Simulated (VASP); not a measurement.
Input of a VASP 6.6.1 run:

The input INCAR:

```
PREC = Accurate
ENCUT = 500
EDIFF = 1E-6
ISMEAR = 0
SIGMA = 0.1
LREAL = F
LASPH = T
NELM = 120
ALGO = Normal
ISIF = 2
LWAVE = F
LCHARG = T
GGA = PE
LELF = T
LVHAR = T
NBANDS = 21
GGA_COMPAT = F
```

The input KPOINTS:

```
regular mesh
0
Gamma
  14 14 8
```

File POSCAR:

```
Pb
1.0
    3.0337498714     -1.7849926918     -0.5016824188
    3.0337498714      1.7849926918     -0.5016824188
   -3.1184198024      0.0000000000      6.4196833286
Pb
2
Direct
   -0.0000091777     -0.0000091777      0.2499830009
    1.0000091777      1.0000091777      0.7500169991
```

Potentials or basis: VASP PAW PBE potentials, release 64 (Pb_d).

The run is started by

```sh
$ cat potpaw_PBE.64/Pb_d/POTCAR > POTCAR
$ mpirun -np 1 vasp_std > vasp.out
```

Problem. What does it give for the band gap on the k mesh?

Solution. Zero (bands 14 and 15 overlap by 6.76 eV).

Problem. Predict the pressure.

Solution. 0.0 GPa.

Caveat: spin-orbit coupling is left out, which moves the levels of the heavy elements.

The PBE single point behind this (2 atoms in its input) took 8.1 min of wall time on one MPI rank of virtual AMD Turin. The host was shared with other jobs, which can slow a run.
